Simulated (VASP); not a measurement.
# AcP (I4mm) in VASP: single point with PBE

Aim: the single point of AcP with PBE.

Everything below comes from runs of VASP 6.6.1. Logs are shortened: lines on timing, memory, paths and dates and some standing lists are left out, and cuts for length are marked.

## Step 1: The cell of the first run

Symmetry: I4mm, No. 107, tetragonal system. Conventional cell: a = 4.445 Å, b = 4.445 Å, c = 6.287 Å, α = 90.00°, β = 90.00°, γ = 90.00°. Within 4.0 Å of Ac (site symmetry 4mm) lie 6 P at 3.02 to 3.26 Å. Within 4.0 Å of P (site symmetry 4mm) lie 6 Ac at 3.02 to 3.26 Å.

## Step 2: Single point, PBE, non-collinear spin, zero start, spin-orbit coupling (atom 2 (P) moved 0.12 Å along y)

Contents of INCAR:

```
ALGO = Normal ; EDIFF = 1E-6
ENCUT = 500 ; GGA = PE
GGA_COMPAT = F ; ISIF = 2
ISMEAR = 0 ; LASPH = T
LCHARG = T ; LMAXMIX = 6
LORBIT = 11 ; LORBMOM = T
LREAL = F ; LSORBIT = T
LVHAR = T ; LWAVE = F
MAGMOM = 0 0 0 0 0 0 ; NBANDS = 28
NELM = 200 ; PREC = Accurate
SIGMA = 0.05
```

Contents of KPOINTS:

```
k-points
0
Gamma
  10 10 10
```

Contents of POSCAR:

```
AcP
1.0
    0.0000000000      3.1432972079      3.1432972079
    3.1432972079      0.0000000000      3.1432972079
    3.1432972079      3.1432972079      0.0000000000
Ac P
1 1
Direct
    0.5000000000      0.5000000000      0.5000000000
    0.0190882363     -0.0190882363      0.0190882363
```

Potentials or basis: VASP PAW PBE potentials, release 64 (Ac, P).

The run is started by

```
cat potpaw_PBE.64/Ac/POTCAR potpaw_PBE.64/P/POTCAR > POTCAR
mpirun -np 1 vasp_ncl > vasp.out
```

OUTCAR:

```text
EDIFF = 1E-6
   ENCUT = 500
   GGA = PE
   ISIF = 2
   ISMEAR = 0
   LASPH = T
   LORBIT = 11
   LREAL = F
   LSORBIT = T
   NELM = 200
   PREC = Accurate

 ion  position               nearest neighbor table
   1  0.500  0.500  0.500-   2 3.02   2 3.15   2 3.15   2 3.15   2 3.15   2 3.26
   2  0.019  0.981  0.019-   1 3.02   1 3.15   1 3.15   1 3.15   1 3.15   1 3.26

  LATTYP: Found a face centered cubic cell.
 ALAT       =     6.2865944158

  Lattice vectors:

 A1 = (   0.0000000000,   3.1432972079,   3.1432972079)
 A2 = (   3.1432972079,   0.0000000000,   3.1432972079)
 A3 = (   3.1432972079,   3.1432972079,   0.0000000000)

Analysis of symmetry for initial positions (statically):
=====================================================================
 Subroutine PRICEL returns:
 Original cell was already a primitive cell.

 Routine SETGRP: Setting up the symmetry group for a
 face centered cubic supercell.

 Subroutine GETGRP returns: Found  8 space group operations
 (whereof  8 operations were pure point group operations)
 out of a pool of 48 trial point group operations.

The static configuration has the point symmetry C_4v.

Analysis of symmetry for dynamics (positions and initial velocities):
=====================================================================
 Subroutine PRICEL returns:
 Original cell was already a primitive cell.

 Routine SETGRP: Setting up the symmetry group for a
 face centered cubic supercell.

 Subroutine GETGRP returns: Found  8 space group operations
 (whereof  8 operations were pure point group operations)
 out of a pool of 48 trial point group operations.

The dynamic configuration has the point symmetry C_4v.

Analysis of structural, dynamic, and magnetic symmetry:
=====================================================================
 Subroutine PRICEL returns:
 Original cell was already a primitive cell.

 Routine SETGRP: Setting up the symmetry group for a
 face centered cubic supercell.

 Subroutine GETGRP returns: Found  8 space group operations
 (whereof  8 operations were pure point group operations)
 out of a pool of 48 trial point group operations.

The overall configuration has the point symmetry C_4v.

 Subroutine INISYM returns: Found  8 space group operations
 (whereof  8 operations are pure point group operations),
 and found     1 'primitive' translations

----------------------------------------------------------------------------------------

                                     Primitive cell

  volume of cell :      62.1135

  direct lattice vectors                    reciprocal lattice vectors
     0.000000000  3.143297208  3.143297208    -0.159068636  0.159068636  0.159068636
     3.143297208  0.000000000  3.143297208     0.159068636 -0.159068636  0.159068636
     3.143297208  3.143297208  0.000000000     0.159068636  0.159068636 -0.159068636

  length of vectors
     4.445293542  4.445293542  4.445293542     0.275514960  0.275514960  0.275514960

  position of ions in fractional coordinates (direct lattice)
     0.500000000  0.500000000  0.500000000
     0.019088236  0.980911764  0.019088236

  ion indices of the primitive-cell ions
   primitive index   ion index
                 1           1
                 2           2

----------------------------------------------------------------------------------------

 KPOINTS: k-points

Automatic generation of k-mesh.
 Grid dimensions read from file:
 generate k-points for:   10   10   10

 Generating k-lattice:

  Cartesian coordinates                     Fractional coordinates (reciprocal lattice)
[... 100 lines left out ...]

 number of electron      15.9999999 magnetization      -0.0000000     -0.0000000     -0.0000000

 number of electron      15.9999999 magnetization       0.0000000      0.0000000      0.0000000

 Free energy of the ion-electron system (eV)
  ---------------------------------------------------
  ext. energy  EPLUGINS =         0.00000000
  ---------------------------------------------------
  free energy    TOTEN  =       -14.22171491 eV

  energy without entropy =      -14.22163582  energy(sigma->0) =      -14.22167536

 E-fermi :   5.3312     XC(G=0):  -9.5536

 val. band max:        5.2993295933   @ k =   0.5000   0.0000   0.5000
 cond. band min:       5.3429965441   @ k =   0.5000   0.0000   0.5000
 fundamental gap:      0.0436669509
 Fermi energy:         5.3311888210

 k-point     1 :       0.0000    0.0000    0.0000
  band No.  band energies     occupation
      1     -28.9788      1.00000
      2     -28.9788      1.00000
      3     -12.8030      1.00000
      4     -12.8030      1.00000
      5      -6.9505      1.00000
      6      -6.9505      1.00000
[... 733 lines left out ...]
     27      11.1229      0.00000
     28      11.1432      0.00000

 [... further k-points ...]
[... 5 lines left out ...]
  --------------------------------------------------------------------------------------
  -------------------------------------------------------------------------------------
  Total       -0.0844267      0.3215684     -0.0844267      0.0000000      0.0000000     -0.0000000
  in kB       -2.1777299      8.2946418     -2.1777299      0.0000000      0.0000000     -0.0000000
  external PRESSURE =       1.3130607 kB  Pullay stress =       0.0000000 kB

 VOLUME and BASIS-vectors are now :
 -----------------------------------------------------------------------------
  energy-cutoff  :      500.00
  volume of cell :       62.11
      direct lattice vectors                 reciprocal lattice vectors
     0.000000000  3.143297208  3.143297208    -0.159068636  0.159068636  0.159068636
     3.143297208  0.000000000  3.143297208     0.159068636 -0.159068636  0.159068636
     3.143297208  3.143297208  0.000000000     0.159068636  0.159068636 -0.159068636

 POSITION                                       TOTAL-FORCE (eV/Angst)
 -----------------------------------------------------------------------------------
      3.14330      3.14330      3.14330         0.000000      0.264390      0.000000
      3.14330      0.12000      3.14330         0.000000     -0.264390      0.000000
 -----------------------------------------------------------------------------------
    total drift:                               -0.000000     -0.000007     -0.000000

  FREE ENERGIE OF THE ION-ELECTRON SYSTEM (eV)
  ---------------------------------------------------
  free  energy   TOTEN  =       -14.2217149088 eV

  energy  without entropy=      -14.2216358186  energy(sigma->0) =      -14.22167536

 orbital moment (x)

 # of ion     p       d       f       tot
 ------------------------------------------------
  1         0.000  -0.000   0.000   0.000
  2         0.000   0.000   0.000   0.000
 ------------------------------------------------
            0.000  -0.000   0.000   0.000

 orbital moment (y)

 # of ion     p       d       f       tot
 ------------------------------------------------
  1         0.000  -0.000  -0.000  -0.000
  2         0.000   0.000   0.000   0.000
 ------------------------------------------------
            0.000  -0.000  -0.000  -0.000

 orbital moment (z)

 # of ion     p       d       f       tot
 ------------------------------------------------
  1         0.000   0.000   0.000   0.000
  2        -0.000   0.000   0.000  -0.000
 ------------------------------------------------
            0.000   0.000   0.000   0.000

 Spin-Orbit-Coupling matrix elements

 Ion:    1  E_soc:     -3.6755668
 l=   1
     0.0000000    -0.6075482    -0.6075482
    -0.6075482     0.0000000    -0.6078163
    -0.6075482    -0.6078163     0.0000000
 l=   2
     0.0000000    -0.0007348     0.0000000    -0.0007220    -0.0041502
    -0.0007348     0.0000000    -0.0030899    -0.0007220    -0.0010603
     0.0000000    -0.0030899     0.0000000    -0.0030565     0.0000000
    -0.0007220    -0.0007220    -0.0030565     0.0000000    -0.0010188
    -0.0041502    -0.0010603     0.0000000    -0.0010188     0.0000000
 l=   3
     0.0000000    -0.0000027     0.0000000     0.0000000     0.0000000    -0.0000151    -0.0000927
    -0.0000027     0.0000000    -0.0000045     0.0000000    -0.0000042    -0.0000070    -0.0000028
     0.0000000    -0.0000045     0.0000000    -0.0000685    -0.0000053    -0.0000143     0.0000000
     0.0000000     0.0000000    -0.0000685     0.0000000    -0.0000690     0.0000000     0.0000000
     0.0000000    -0.0000042    -0.0000053    -0.0000690     0.0000000    -0.0000140     0.0000000
    -0.0000151    -0.0000070    -0.0000143     0.0000000    -0.0000140     0.0000000    -0.0000161
    -0.0000927    -0.0000028     0.0000000     0.0000000     0.0000000    -0.0000161     0.0000000

 Ion:    2  E_soc:     -0.0025159
 l=   1
     0.0000000    -0.0004292    -0.0004292
    -0.0004292     0.0000000    -0.0003995
    -0.0004292    -0.0003995     0.0000000
 l=   2
     0.0000000     0.0000000     0.0000000     0.0000000     0.0000000
     0.0000000     0.0000000     0.0000000     0.0000000     0.0000000
     0.0000000     0.0000000     0.0000000     0.0000000     0.0000000
     0.0000000     0.0000000     0.0000000     0.0000000     0.0000000
     0.0000000     0.0000000     0.0000000     0.0000000     0.0000000
 l=   3
     0.0000000     0.0000000     0.0000000     0.0000000     0.0000000     0.0000000     0.0000000
     0.0000000     0.0000000     0.0000000     0.0000000     0.0000000     0.0000000     0.0000000
     0.0000000     0.0000000     0.0000000     0.0000000     0.0000000     0.0000000     0.0000000
     0.0000000     0.0000000     0.0000000     0.0000000     0.0000000     0.0000000     0.0000000
     0.0000000     0.0000000     0.0000000     0.0000000     0.0000000     0.0000000     0.0000000
     0.0000000     0.0000000     0.0000000     0.0000000     0.0000000     0.0000000     0.0000000
     0.0000000     0.0000000     0.0000000     0.0000000     0.0000000     0.0000000     0.0000000

 total charge

# of ion       s       p       d       f       tot
--------------------------------------------------
    1        2.060   5.662   0.512   0.086   8.320
    2        1.033   1.504   0.000   0.000   2.537
--------------------------------------------------
tot          3.093   7.166   0.512   0.086  10.857

 magnetization (x)

# of ion       s       p       d       f       tot
--------------------------------------------------
    1        0.000  -0.000   0.000   0.000   0.000
    2       -0.000   0.000   0.000   0.000   0.000
--------------------------------------------------
tot         -0.000   0.000   0.000   0.000   0.000

 magnetization (y)

# of ion       s       p       d       f       tot
--------------------------------------------------
    1        0.000   0.000   0.000   0.000   0.000
    2        0.000   0.000   0.000   0.000   0.000
--------------------------------------------------
tot          0.000   0.000   0.000   0.000   0.000

 magnetization (z)

# of ion       s       p       d       f       tot
--------------------------------------------------
    1        0.000   0.000   0.000   0.000   0.000
    2        0.000   0.000   0.000   0.000   0.000
--------------------------------------------------
tot          0.000   0.000   0.000   0.000   0.000
```

Run time: 16 min. Hardware: 1 thread of Intel Xeon 8259CL, shared host; peak memory 0.63 GiB.

Results:

| Property | Result |
| --- | --- |
| Free energy | -14.2217 eV |
| Pressure | 0.1 GPa |
| Largest force | 0.264 eV/Å |
| Net moment | 0.00 μB per cell |
| Valence electrons inside the program's atomic spheres | Ac 8.32; P 2.54 |

Forces on the atoms (eV/Å):
```
Ac   0.000  0.264  0.000
P    0.000 -0.264  0.000
```

Moments on the atoms (μB; x, y, z):
```
Ac  0.00 0.00 0.00
P   0.00 0.00 0.00
```

Caveat: the cell differs from its parent crystal (atom 2 (P) moved 0.12 Å along y).
